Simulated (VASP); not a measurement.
# ZrO2 (Fm-3m) in VASP: settings compared

The runs below take ZrO2 through single point, with PBE, PBE+D3(BJ), PBE+D4.

All numbers are computed with VASP 6.6.1; they aren't measurements. Logs are shortened: lines on timing, memory, paths and dates and some standing lists are left out, and cuts for length are marked.

## Step 1: The cell of the first run

It takes space group Fm-3m (No. 225, cubic). Conventional cell: a = 5.090 Å, b = 5.090 Å, c = 5.090 Å, α = 90.00°, β = 90.00°, γ = 90.00°. Within 2.9 Å of Zr (site symmetry m-3m) lie 8 O at 2.20 Å. Within 2.9 Å of O (site symmetry -43m) lie 4 Zr at 2.20 Å and 6 O at 2.55 Å.

## Step 2: Single point, PBE

INCAR reads:

```
PREC = Accurate
ENCUT = 600
EDIFF = 1E-6
ISMEAR = 0
SIGMA = 0.028000000000000004
LREAL = False
LASPH = True
NELM = 120
ALGO = Normal
ISIF = 2
LWAVE = False
LCHARG = False
GGA = PE
NBANDS = 19
GGA_COMPAT = False
```

KPOINTS reads:

```
Automatic mesh
0
Gamma
  9 9 9
```

POSCAR reads:

```
ZrO2
1.0
    0.0000000000      2.5450727058      2.5450727058
    2.5450727058      0.0000000000      2.5450727058
    2.5450727058      2.5450727058      0.0000000000
Zr O
1 2
Direct
    0.0000000000      0.0000000000      0.0000000000
    0.7500000000      0.7500000000      0.7500000000
    0.2500000000      0.2500000000      0.2500000000
```

Potentials or basis: VASP PAW PBE potentials, release 64 (Zr_sv, O).

Command:

```
$ cat potpaw_PBE.64/Zr_sv/POTCAR potpaw_PBE.64/O/POTCAR > POTCAR
$ mpirun -np 1 vasp_std > vasp.out
```

OUTCAR:

```text
PREC = Accurate
   ENCUT = 600
   EDIFF = 1E-6
   ISMEAR = 0
   LREAL = False
   LASPH = True
   NELM = 120
   ISIF = 2
   GGA = PE

 ion  position               nearest neighbor table
   1  0.000  0.000  0.000-   2 2.20   2 2.20   2 2.20   2 2.20   3 2.20   3 2.20   3 2.20   3 2.20

   2  0.750  0.750  0.750-   1 2.20   1 2.20   1 2.20   1 2.20
   3  0.250  0.250  0.250-   1 2.20   1 2.20   1 2.20   1 2.20

  LATTYP: Found a face centered cubic cell.
 ALAT       =     5.0901454116

  Lattice vectors:

 A1 = (   0.0000000000,   2.5450727058,   2.5450727058)
 A2 = (   2.5450727058,   0.0000000000,   2.5450727058)
 A3 = (   2.5450727058,   2.5450727058,   0.0000000000)

Analysis of symmetry for initial positions (statically):
=====================================================================
 Subroutine PRICEL returns:
 Original cell was already a primitive cell.

 Routine SETGRP: Setting up the symmetry group for a
 face centered cubic supercell.

 Subroutine GETGRP returns: Found 48 space group operations
 (whereof 48 operations were pure point group operations)
 out of a pool of 48 trial point group operations.

The static configuration has the point symmetry O_h .

Analysis of symmetry for dynamics (positions and initial velocities):
=====================================================================
 Subroutine PRICEL returns:
 Original cell was already a primitive cell.

 Routine SETGRP: Setting up the symmetry group for a
 face centered cubic supercell.

 Subroutine GETGRP returns: Found 48 space group operations
 (whereof 48 operations were pure point group operations)
 out of a pool of 48 trial point group operations.

The dynamic configuration has the point symmetry O_h .

 Subroutine INISYM returns: Found 48 space group operations
 (whereof 48 operations are pure point group operations),
 and found     1 'primitive' translations

----------------------------------------------------------------------------------------

                                     Primitive cell

  volume of cell :      32.9709

  direct lattice vectors                    reciprocal lattice vectors
     0.000000000  2.545072706  2.545072706    -0.196458042  0.196458042  0.196458042
     2.545072706  0.000000000  2.545072706     0.196458042 -0.196458042  0.196458042
     2.545072706  2.545072706  0.000000000     0.196458042  0.196458042 -0.196458042

  length of vectors
     3.599276338  3.599276338  3.599276338     0.340275310  0.340275310  0.340275310

  position of ions in fractional coordinates (direct lattice)
     0.000000000  0.000000000  0.000000000
     0.750000000  0.750000000  0.750000000
     0.250000000  0.250000000  0.250000000

  ion indices of the primitive-cell ions
   primitive index   ion index
                 1           1
                 2           2
                 3           3

----------------------------------------------------------------------------------------

 KPOINTS: Automatic mesh

Automatic generation of k-mesh.
 Grid dimensions read from file:
 generate k-points for:    9    9    9

 Generating k-lattice:

  Cartesian coordinates                     Fractional coordinates (reciprocal lattice)
    -0.021828671  0.021828671  0.021828671     0.111111111  0.000000000  0.000000000
     0.021828671 -0.021828671  0.021828671     0.000000000  0.111111111  0.000000000
     0.021828671  0.021828671 -0.021828671     0.000000000  0.000000000  0.111111111

  Length of vectors
     0.037808368  0.037808368  0.037808368

  Shift w.r.t. Gamma in fractional coordinates (k-lattice)
     0.000000000  0.000000000  0.000000000

 Subroutine IBZKPT returns following result:
 ===========================================

 Found     35 irreducible k-points:

 Following reciprocal coordinates:
            Coordinates               Weight
  0.000000  0.000000  0.000000      1.000000
  0.111111  0.000000  0.000000      8.000000
  0.222222  0.000000  0.000000      8.000000
  0.333333  0.000000  0.000000      8.000000
  0.444444  0.000000  0.000000      8.000000
  0.111111  0.111111  0.000000      6.000000
[... 16 lines left out ...]
 -0.333333  0.333333  0.000000     12.000000
  0.444444  0.444444  0.000000      6.000000
 [... further k-points ...]
   k-points           NKPTS =     35   k-points in BZ     NKDIM =     35   number of bands    NBANDS=     19
   number of dos      NEDOS =    301   number of ions     NIONS =      3
   total plane-waves  NPLWV =  27000
   dimension x,y,z NGX =    30 NGY =   30 NGZ =   30
   dimension x,y,z NGXF=    60 NGYF=   60 NGZF=   60
   ions per type =               1   2
   NGX,Y,Z   is equivalent  to a cutoff of  13.86, 13.86, 13.86 a.u.
   NGXF,Y,Z  is equivalent  to a cutoff of  27.71, 27.71, 27.71 a.u.
 SYSTEM =  unknown system
   PREC   = accura    normal or accurate (medium, high low for compatibility)
   ISTART =      0    job   : 0-new  1-cont  2-samecut
   ICHARG =      2    charge: 1-file 2-atom 10-const
   ISPIN  =      1    spin polarized calculation?
   LNONCOLLINEAR =      F non collinear calculations
   LSORBIT =      F    spin-orbit coupling
   LASPH  =      T    aspherical Exc in radial PAW
   ENCUT  =  600.0 eV  44.10 Ry    6.64 a.u.   7.19  7.19  7.19*2*pi/ulx,y,z
   NELM   =    120;   NELMIN=  2; NELMDL= -5     # of ELM steps
   EDIFF  = 0.1E-05   stopping-criterion for ELM
   LREAL  =      F    real-space projection
   EDIFFG = 0.1E-04   stopping-criterion for IOM
   NSW    =      0    number of steps for IOM
   IBRION =     -1    ionic relax: 0-MD 1-quasi-New 2-CG
   NFREE  =      0    steps in history (QN), initial steepest desc. (CG)
   ISIF   =      2    stress and relaxation
   ISYM   =      2    0-nonsym 1-usesym 2-fastsym
   POTIM  = 0.5000    time-step for ionic-motion
   TEBEG  =    0.0;   TEEND  =   0.0 temperature during run
   PSTRESS=    0.0 pullay stress
   NELECT =      24.0000    total number of electrons
   NUPDOWN=      -1.0000    fix difference up-down
   EMIN   =  10.00;   EMAX   =-10.00  energy-range for DOS
   EFERMI =   0.00;   METHOD = LEGACY
   ISMEAR =     0;   SIGMA  =   0.03  broadening in eV -4-tet -1-fermi 0-gaus
   EFERMI_NEDOS =   21; number of points for ismear=-14 and -15
   IALGO  =     38    algorithm
   IMIX   =      4    mixing-type and parameters
     AMIX     =   0.40;   BMIX     =  1.00
     AMIX_MAG =   1.60;   BMIX_MAG =  1.00
  volume/ion in A,a.u.               =      10.99        74.17
  Fermi-wavevector in a.u.,A,eV,Ry     =   1.472657  2.782919 29.507224  2.168720
  Thomas-Fermi vector in A             =   2.587645
   LORBIT       =      0    0 simple, 1 ext, 2 COOP (PROOUT), +10 PAW based schemes
   GGA     = PE    functional components
   LHFCALC =     F    Hartree Fock is set to
   AEXX    =    0.0000 exact exchange contribution
   IVDW    =     0    specifies the selected vdW correction
   LEPSILON=     F    determine dielectric tensor
   LRPA    =     F    only Hartree local field effects (RPA)
 non-spin polarized calculation
 Gauss-broadening in eV      SIGMA  =   0.03
  energy-cutoff  :      600.00
  volume of cell :       32.97
 maximum number of plane-waves:      1114
 NGX is ok and might be reduce to    30
   NGX = 15   NGY = 15   NGZ = 15

 number of electron      23.9999995 magnetization

 Free energy of the ion-electron system (eV)
  ---------------------------------------------------
  ext. energy  EPLUGINS =         0.00000000
  ---------------------------------------------------
  free energy    TOTEN  =       -28.56593864 eV

  energy without entropy =      -28.56593864  energy(sigma->0) =      -28.56593864

 E-fermi :   7.2918     XC(G=0): -11.7820

 val. band max:        7.1703462653   @ k =  -0.4444   0.4444   0.0000
 cond. band min:      10.5744280459   @ k =   0.0000   0.0000   0.0000
 fundamental gap:      3.4040817806
 Fermi energy:         7.2917891983

 k-point     1 :       0.0000    0.0000    0.0000
  band No.  band energies     occupation
      1     -40.8675      2.00000
      2     -18.6878      2.00000
      3     -18.6878      2.00000
      4     -18.6878      2.00000
      5     -10.9747      2.00000
      6      -8.4183      2.00000
[... 11 lines left out ...]
     18      16.5864      0.00000
     19      21.6060      0.00000

 k-point     2 :       0.1111    0.0000    0.0000
  band No.  band energies     occupation
      1     -40.8621      2.00000
      2     -18.7772      2.00000
      3     -18.6961      2.00000
      4     -18.6961      2.00000
      5     -10.8011      2.00000
      6      -8.5443      2.00000
[... 11 lines left out ...]
     18      16.4029      0.00000
     19      21.3368      0.00000

 k-point     3 :       0.2222    0.0000    0.0000
  band No.  band energies     occupation
      1     -40.8482      2.00000
      2     -18.9905      2.00000
      3     -18.7169      2.00000
      4     -18.7169      2.00000
      5     -10.3956      2.00000
      6      -8.8007      2.00000
[... 11 lines left out ...]
     18      16.1192      0.00000
     19      20.7224      0.00000

 k-point     4 :       0.3333    0.0000    0.0000
  band No.  band energies     occupation
      1     -40.8325      2.00000
      2     -19.2145      2.00000
      3     -18.7404      2.00000
      4     -18.7404      2.00000
      5     -10.0717      2.00000
      6      -8.9091      2.00000
[... 407 lines left out ...]
     18      19.1589      0.00000
     19      21.9893      0.00000

 k-point    23 :      -0.3333    0.3333    0.0000
  band No.  band energies     occupation
      1     -40.8091      2.00000
      2     -19.1800      2.00000
      3     -19.1226      2.00000
      4     -18.8059      2.00000
      5      -9.4305      2.00000
      6      -9.1128      2.00000
[... 11 lines left out ...]
     18      18.7988      0.00000
     19      22.5467      0.00000

 k-point    24 :       0.4444    0.4444    0.0000
  band No.  band energies     occupation
      1     -40.8072      2.00000
      2     -19.4058      2.00000
      3     -18.8566      2.00000
      4     -18.8566      2.00000
      5      -9.6001      2.00000
      6      -8.9299      2.00000
[... 11 lines left out ...]
     18      19.4081      0.00000
     19      22.1641      0.00000

 [... further k-points ...]

------------------------ aborting loop because EDIFF is reached ----------------------------------------

  FORCE on cell =-STRESS in cart. coord.  units (eV):
  Direction    XX          YY          ZZ          XY          YZ          ZX
  --------------------------------------------------------------------------------------
  -------------------------------------------------------------------------------------
  Total        0.7762534      0.7762534      0.7762534      0.0000000      0.0000000     -0.0000000
  in kB       37.7210295     37.7210295     37.7210295      0.0000000      0.0000000     -0.0000000
  external PRESSURE =      37.7210295 kB  Pullay stress =       0.0000000 kB

 VOLUME and BASIS-vectors are now :
 -----------------------------------------------------------------------------
  energy-cutoff  :      600.00
  volume of cell :       32.97
      direct lattice vectors                 reciprocal lattice vectors
     0.000000000  2.545072706  2.545072706    -0.196458042  0.196458042  0.196458042
     2.545072706  0.000000000  2.545072706     0.196458042 -0.196458042  0.196458042
     2.545072706  2.545072706  0.000000000     0.196458042  0.196458042 -0.196458042

 POSITION                                       TOTAL-FORCE (eV/Angst)
 -----------------------------------------------------------------------------------
      0.00000      0.00000      0.00000         0.000000     -0.000000      0.000000
      3.81761      3.81761      3.81761         0.000000      0.000000      0.000000
      1.27254      1.27254      1.27254        -0.000000     -0.000000     -0.000000
 -----------------------------------------------------------------------------------
    total drift:                                0.000000     -0.000000      0.000000

  FREE ENERGIE OF THE ION-ELECTRON SYSTEM (eV)
  ---------------------------------------------------
  free  energy   TOTEN  =       -28.5659386408 eV

  energy  without entropy=      -28.5659386408  energy(sigma->0) =      -28.56593864
```

It took 30 s on 1 thread of Intel Xeon 8259CL, shared host; peak memory 0.18 GiB.

What came out:

```yaml
Free_energy: -28.5659 eV
Pressure: 3.8 GPa
Band_gap_on_the_k_mesh: 3.40 eV (least direct gap 3.88 eV)
```

Caveat: the cell stands under pressure; an odd mesh through Γ misses points on the zone boundary, where band edges can lie.

## Step 3: Single point, PBE+D3(BJ)

INCAR reads:

```
PREC = Accurate
ENCUT = 600
EDIFF = 1E-6
ISMEAR = -1
SIGMA = 0.05
LREAL = F
LASPH = T
NELM = 120
ALGO = Normal
ISIF = 2
LWAVE = F
LCHARG = F
GGA = PE
IVDW = 12
NBANDS = 19
GGA_COMPAT = F
```

KPOINTS is that of step 2.

POSCAR reads:

```
ZrO2
1.0
    0.0000000000      2.5438232880      2.5438232880
    2.5438232880      0.0000000000      2.5438232880
    2.5438232880      2.5438232880      0.0000000000
Zr O
1 2
Direct
    0.0000000000      0.0000000000      0.0000000000
    0.7500000000      0.7500000000      0.7500000000
    0.2500000000      0.2500000000      0.2500000000
```

Potentials or basis: VASP PAW PBE potentials, release 64 (Zr_sv, O).

Command:

```
$ cat potpaw_PBE.64/Zr_sv/POTCAR potpaw_PBE.64/O/POTCAR > POTCAR
$ mpirun -np 1 vasp_std > vasp.out
```

OUTCAR:

```text
PREC = Accurate
   ENCUT = 600
   EDIFF = 1E-6
   ISMEAR = -1
   LREAL = F
   LASPH = T
   NELM = 120
   ISIF = 2
   GGA = PE
   IVDW = 12
 IVDW          = 12

 ion  position               nearest neighbor table
   1  0.000  0.000  0.000-   2 2.20   2 2.20   2 2.20   3 2.20   3 2.20   3 2.20   3 2.20   2 2.20

   2  0.750  0.750  0.750-   1 2.20   1 2.20   1 2.20   1 2.20
   3  0.250  0.250  0.250-   1 2.20   1 2.20   1 2.20   1 2.20

  LATTYP: Found a face centered cubic cell.
[... 722 lines left out ...]

 Edisp (eV)   -0.80218

 E8    (eV) :    -0.3428

  FORCE on cell =-STRESS in cart. coord.  units (eV):
  Direction    XX          YY          ZZ          XY          YZ          ZX
  --------------------------------------------------------------------------------------
  -------------------------------------------------------------------------------------
  Total       0.01504     0.01504     0.01504     0.00000     0.00000     0.00000
  in kB       0.73202     0.73202     0.73202     0.00000     0.00000     0.00000
  external pressure =        0.73 kB  Pullay stress =        0.00 kB

 VOLUME and BASIS-vectors are now :
 -----------------------------------------------------------------------------
  energy-cutoff  :      600.00
  volume of cell :       32.92
      direct lattice vectors                 reciprocal lattice vectors
     0.000000000  2.543823288  2.543823288    -0.196554534  0.196554534  0.196554534
     2.543823288  0.000000000  2.543823288     0.196554534 -0.196554534  0.196554534
     2.543823288  2.543823288  0.000000000     0.196554534  0.196554534 -0.196554534

 POSITION                                       TOTAL-FORCE (eV/Angst)
 -----------------------------------------------------------------------------------
      0.00000      0.00000      0.00000         0.000000      0.000000     -0.000000
      3.81573      3.81573      3.81573         0.000000      0.000000      0.000000
      1.27191      1.27191      1.27191        -0.000000     -0.000000     -0.000000
 -----------------------------------------------------------------------------------
    total drift:                                0.000000     -0.000000      0.000000

  FREE ENERGIE OF THE ION-ELECTRON SYSTEM (eV)
  ---------------------------------------------------
  free  energy   TOTEN  =       -29.3668087553 eV

  energy  without entropy=      -29.3668087552  energy(sigma->0) =      -29.36680876
```

OSZICAR:

```text
N       E                     dE             d eps       ncg     rms          rms(c)
DAV:   1     0.194972818424E+03    0.19497E+03   -0.15484E+04  1330   0.145E+03
DAV:   2    -0.252760826618E+02   -0.22025E+03   -0.21270E+03  1619   0.361E+02
DAV:   3    -0.345753755868E+02   -0.92993E+01   -0.92476E+01  1821   0.713E+01
DAV:   4    -0.348965852143E+02   -0.32121E+00   -0.32061E+00  1836   0.101E+01
DAV:   5    -0.349005449265E+02   -0.39597E-02   -0.39595E-02  1617   0.118E+00    0.243E+01
DAV:   6    -0.286587034138E+02    0.62418E+01   -0.23183E+01  1406   0.396E+01    0.841E+00
DAV:   7    -0.285957786859E+02    0.62925E-01   -0.98223E-01  1593   0.775E+00    0.680E+00
DAV:   8    -0.285834850289E+02    0.12294E-01   -0.36368E-01  1471   0.565E+00    0.297E+00
DAV:   9    -0.285635110661E+02    0.19974E-01   -0.57314E-02  1451   0.215E+00    0.336E-01
DAV:  10    -0.285648092270E+02   -0.12982E-02   -0.61777E-03  1559   0.741E-01    0.350E-01
DAV:  11    -0.285645965963E+02    0.21263E-03   -0.82514E-04  1456   0.292E-01    0.423E-02
DAV:  12    -0.285646352714E+02   -0.38675E-04   -0.89654E-05  1515   0.727E-02    0.586E-02
DAV:  13    -0.285646248170E+02    0.10454E-04   -0.36040E-05  1604   0.480E-02    0.661E-03
DAV:  14    -0.285646260147E+02   -0.11977E-05   -0.40709E-06  1501   0.204E-02    0.127E-02
DAV:  15    -0.285646255911E+02    0.42359E-06   -0.10289E-06  1146   0.956E-03
   1 F= -.29366809E+02 E0= -.29366809E+02  d E =-.560091E-10
```

Wall time 29 s (1 thread of Intel Xeon 8259CL, shared host); peak memory 0.19 GiB.

Results:

| Quantity | Value |
| --- | --- |
| Free energy | -29.3668 eV |
| Pressure | 0.1 GPa |
| Band gap on the k mesh | 3.41 eV (least direct gap 3.89 eV) |
| Dispersion energy per atom | -0.267 eV |

Caveat: an odd mesh through Γ misses points on the zone boundary, where band edges can lie.

[end of part 1 of 2]
